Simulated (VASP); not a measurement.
# WS2 (P-6m2) in VASP: a series of runs, part 2 of 2

VASP 6.6.1.

## (4) Single point, PBEsol

This run uses another cell than the first one, of 15.43 Å³/atom.

INCAR reads:

```
PREC = Accurate ; ENCUT = 520
EDIFF = 1E-7 ; ISMEAR = 0
SIGMA = 0.02 ; LREAL = False
LASPH = True ; NELM = 60
ALGO = Normal ; ISIF = 2
LWAVE = False ; LCHARG = False
GGA = PS ; NBANDS = 49
```

KPOINTS reads:

```
Automatic mesh
0
Gamma
  12 12 2
```

POSCAR reads:

```
WS2
1.0
    3.0434802366      0.0000000000      0.0000000000
   -1.5217401183      2.6357312009      0.0000000000
    0.0000000000      0.0000000000     17.3155244355
W S
3 6
Direct
    0.6666666667      0.3333333333      0.6597259989
    0.3333333333      0.6666666667      0.9829304094
    0.3333333333      0.6666666667      0.3365215884
    0.6666666667      0.3333333333      1.0739675499
    0.6666666667      0.3333333333      0.4279498784
    0.3333333333      0.6666666667      0.7510666378
    0.6666666667      0.3333333333      0.8915021194
    0.6666666667      0.3333333333      0.2454844479
    0.3333333333      0.6666666667      0.5683853600
```

Potentials or basis: VASP PAW PBE potentials, release 64 (W_sv, S).

The run is started by

```sh
> cat potpaw_PBE.64/W_sv/POTCAR potpaw_PBE.64/S/POTCAR > POTCAR
> mpirun -np 1 vasp_std > vasp.out
```

OUTCAR:

```text
PREC = Accurate
   ENCUT = 520
   EDIFF = 1E-7
   ISMEAR = 0
   LREAL = False
   LASPH = True
   NELM = 60
   ISIF = 2
   GGA = PS

 ion  position               nearest neighbor table
   1  0.667  0.333  0.660-   6 2.36   9 2.36   6 2.36   9 2.36   6 2.36   9 2.36
   2  0.333  0.667  0.983-   4 2.36   4 2.36   4 2.36   7 2.37   7 2.37   7 2.37
   3  0.333  0.667  0.337-   8 2.36   8 2.36   8 2.36   5 2.37   5 2.37   5 2.37
   4  0.667  0.333  0.074-   2 2.36   2 2.36   2 2.36
   5  0.667  0.333  0.428-   3 2.37   3 2.37   3 2.37
   6  0.333  0.667  0.751-   1 2.36   1 2.36   1 2.36
   7  0.667  0.333  0.892-   2 2.37   2 2.37   2 2.37
   8  0.667  0.333  0.245-   3 2.36   3 2.36   3 2.36
   9  0.333  0.667  0.568-   1 2.36   1 2.36   1 2.36

  LATTYP: Found a hexagonal cell.
 ALAT       =     3.0434802366
 C/A-ratio  =     5.6893829069

  Lattice vectors:

 A1 = (   3.0434802366,   0.0000000000,   0.0000000000)
 A2 = (  -1.5217401183,   2.6357312009,   0.0000000000)
 A3 = (   0.0000000000,   0.0000000000,  17.3155244355)

Analysis of symmetry for initial positions (statically):
=====================================================================
 Subroutine PRICEL returns:
 Original cell was already a primitive cell.

 Routine SETGRP: Setting up the symmetry group for a
 hexagonal supercell.

 Subroutine GETGRP returns: Found 12 space group operations
 (whereof  6 operations were pure point group operations)
 out of a pool of 24 trial point group operations.

The static configuration has the point symmetry C_3v.
 The point group associated with its full space group is D_3h.

Analysis of symmetry for dynamics (positions and initial velocities):
=====================================================================
 Subroutine PRICEL returns:
 Original cell was already a primitive cell.

 Routine SETGRP: Setting up the symmetry group for a
 hexagonal supercell.

 Subroutine GETGRP returns: Found 12 space group operations
 (whereof  6 operations were pure point group operations)
 out of a pool of 24 trial point group operations.

The dynamic configuration has the point symmetry C_3v.
 The point group associated with its full space group is D_3h.

 Subroutine INISYM returns: Found 12 space group operations
 (whereof  6 operations are pure point group operations),
 and found     1 'primitive' translations

----------------------------------------------------------------------------------------

                                     Primitive cell

  volume of cell :     138.9016

  direct lattice vectors                    reciprocal lattice vectors
     3.043480237  0.000000000  0.000000000     0.328571215  0.189700680  0.000000000
    -1.521740118  2.635731201  0.000000000     0.000000000  0.379401359  0.000000000
     0.000000000  0.000000000 17.315524435     0.000000000  0.000000000  0.057751644

  length of vectors
     3.043480237  3.043480237 17.315524435     0.379401359  0.379401359  0.057751644

  position of ions in fractional coordinates (direct lattice)
[... 51 lines left out ...]
  0.083333  0.000000  0.000000      6.000000
  0.166667  0.000000  0.000000      6.000000
  0.250000  0.000000  0.000000      6.000000
  0.333333  0.000000  0.000000      6.000000
  0.416667  0.000000  0.000000      6.000000
[... 16 lines left out ...]
  0.250000  0.000000  0.500000      6.000000
  0.333333  0.000000  0.500000      6.000000
 [... further k-points ...]
   k-points           NKPTS =     38   k-points in BZ     NKDIM =     38   number of bands    NBANDS=     49
   number of dos      NEDOS =    301   number of ions     NIONS =      9
   total plane-waves  NPLWV =  80640
   dimension x,y,z NGX =    24 NGY =   24 NGZ =  140
   dimension x,y,z NGXF=    48 NGYF=   48 NGZF=  280
   ions per type =               3   6
   NGX,Y,Z   is equivalent  to a cutoff of  13.11, 13.11, 13.44 a.u.
   NGXF,Y,Z  is equivalent  to a cutoff of  26.22, 26.22, 26.88 a.u.
 SYSTEM =  unknown system
   PREC   = accura    normal or accurate (medium, high low for compatibility)
   ISTART =      0    job   : 0-new  1-cont  2-samecut
   ICHARG =      2    charge: 1-file 2-atom 10-const
   ISPIN  =      1    spin polarized calculation?
   LNONCOLLINEAR =      F non collinear calculations
   LSORBIT =      F    spin-orbit coupling
   LASPH  =      T    aspherical Exc in radial PAW
   ENCUT  =  520.0 eV  38.22 Ry    6.18 a.u.   5.66  5.66 32.20*2*pi/ulx,y,z
   NELM   =     60;   NELMIN=  2; NELMDL= -5     # of ELM steps
   EDIFF  = 0.1E-06   stopping-criterion for ELM
   LREAL  =      F    real-space projection
   EDIFFG = 0.1E-05   stopping-criterion for IOM
   NSW    =      0    number of steps for IOM
   IBRION =     -1    ionic relax: 0-MD 1-quasi-New 2-CG
   NFREE  =      0    steps in history (QN), initial steepest desc. (CG)
   ISIF   =      2    stress and relaxation
   ISYM   =      2    0-nonsym 1-usesym 2-fastsym
   POTIM  = 0.5000    time-step for ionic-motion
   TEBEG  =    0.0;   TEEND  =   0.0 temperature during run
   PSTRESS=    0.0 pullay stress
   NELECT =      78.0000    total number of electrons
   NUPDOWN=      -1.0000    fix difference up-down
   EMIN   =  10.00;   EMAX   =-10.00  energy-range for DOS
   EFERMI =   0.00;   METHOD = LEGACY
   ISMEAR =     0;   SIGMA  =   0.02  broadening in eV -4-tet -1-fermi 0-gaus
   EFERMI_NEDOS =   21; number of points for ismear=-14 and -15
   IALGO  =     38    algorithm
   IMIX   =      4    mixing-type and parameters
     AMIX     =   0.40;   BMIX     =  1.00
     AMIX_MAG =   1.60;   BMIX_MAG =  1.00
  volume/ion in A,a.u.               =      15.43       104.15
  Fermi-wavevector in a.u.,A,eV,Ry     =   1.350633  2.552326 24.819868  1.824209
  Thomas-Fermi vector in A             =   2.478121
   LORBIT       =      0    0 simple, 1 ext, 2 COOP (PROOUT), +10 PAW based schemes
   GGA     = PS    functional components
   LHFCALC =     F    Hartree Fock is set to
   AEXX    =    0.0000 exact exchange contribution
   IVDW    =     0    specifies the selected vdW correction
   LEPSILON=     F    determine dielectric tensor
   LRPA    =     F    only Hartree local field effects (RPA)
 non-spin polarized calculation
 Gauss-broadening in eV      SIGMA  =   0.02
  energy-cutoff  :      520.00
  volume of cell :      138.90
 maximum number of plane-waves:      3768
 NGX is ok and might be reduce to    24

 number of electron      78.0000005 magnetization

 Free energy of the ion-electron system (eV)
  ---------------------------------------------------
  ext. energy  EPLUGINS =         0.00000000
  ---------------------------------------------------
  free energy    TOTEN  =       -74.83054403 eV

  energy without entropy =      -74.83054403  energy(sigma->0) =      -74.83054403

 E-fermi :   9.7327     XC(G=0): -11.9321

 val. band max:        9.5489817467   @ k =   0.0000   0.0000   0.5000
 cond. band min:       9.8906784011   @ k =   0.1667   0.1667   0.0000
 fundamental gap:      0.3416966544
 Fermi energy:         9.7327391522

 k-point     1 :       0.0000    0.0000    0.0000
  band No.  band energies     occupation
      1     -65.1441      2.00000
      2     -65.1441      2.00000
      3     -65.1425      2.00000
      4     -29.5328      2.00000
      5     -29.5327      2.00000
      6     -29.5217      2.00000
[... 1237 lines left out ...]
     48      13.0067      0.00000
     49      13.2241      0.00000

 [... further k-points ...]

------------------------ aborting loop because EDIFF is reached ----------------------------------------

  FORCE on cell =-STRESS in cart. coord.  units (eV):
  Direction    XX          YY          ZZ          XY          YZ          ZX
  --------------------------------------------------------------------------------------
  -------------------------------------------------------------------------------------
  Total       13.1723952     13.1723952     13.2353025      0.0000000      0.0000000      0.0000000
  in kB      151.9385868    151.9385868    152.6641981      0.0000000      0.0000000      0.0000000
  external PRESSURE =     152.1804572 kB  Pullay stress =       0.0000000 kB

 VOLUME and BASIS-vectors are now :
 -----------------------------------------------------------------------------
  energy-cutoff  :      520.00
  volume of cell :      138.90
      direct lattice vectors                 reciprocal lattice vectors
     3.043480237  0.000000000  0.000000000     0.328571215  0.189700680  0.000000000
    -1.521740118  2.635731201  0.000000000     0.000000000  0.379401359  0.000000000
     0.000000000  0.000000000 17.315524435     0.000000000  0.000000000  0.057751644

 POSITION                                       TOTAL-FORCE (eV/Angst)
 -----------------------------------------------------------------------------------
      1.52174      0.87858     11.42350         0.000000     -0.000000      0.000000
     -0.00000      1.75715     17.01996        -0.000000      0.000000      0.000819
     -0.00000      1.75715      5.82705        -0.000000      0.000000     -0.000819
      1.52174      0.87858      1.28079         0.000000      0.000000      0.020322
      1.52174      0.87858      7.41018         0.000000     -0.000000      0.014533
     -0.00000      1.75715     13.00511        -0.000000     -0.000000      0.014832
      1.52174      0.87858     15.43683        -0.000000      0.000000     -0.014533
      1.52174      0.87858      4.25069         0.000000      0.000000     -0.020322
     -0.00000      1.75715      9.84189         0.000000     -0.000000     -0.014832
 -----------------------------------------------------------------------------------
    total drift:                               -0.000000      0.000000      0.000013

  FREE ENERGIE OF THE ION-ELECTRON SYSTEM (eV)
  ---------------------------------------------------
  free  energy   TOTEN  =       -74.8305440281 eV

  energy  without entropy=      -74.8305440281  energy(sigma->0) =      -74.83054403
```

Run time: 2.4 min. Hardware: 1 thread of Intel Xeon 6975P-C (Granite Rapids), shared host; peak memory 0.37 GiB.

Results:

```yaml
Free_energy: -74.8305 eV
Pressure: 15.2 GPa
Largest_force: 0.020 eV/Å
Band_gap_on_the_k_mesh: 0.34 eV (least direct gap 1.76 eV)
```

Forces in eV/Å, atoms in the order of the input:
```
W    0.000  0.000  0.000
W    0.000  0.000  0.001
W    0.000  0.000 -0.001
S    0.000  0.000  0.020
S    0.000  0.000  0.015
S    0.000  0.000  0.015
S    0.000  0.000 -0.015
S    0.000  0.000 -0.020
S    0.000  0.000 -0.015
```

Caveat: the cell stands under pressure; the PAW data sets were made with another functional, which shifts forces and pressure a little; spin-orbit coupling is left out, which moves the levels of the heavy elements; this functional lacks dispersion, which binds layers or chains, so the pressure and a relaxed spacing across them are unreliable.

The gap in the log of VASP goes by the Fermi energy; the results here count the filled bands.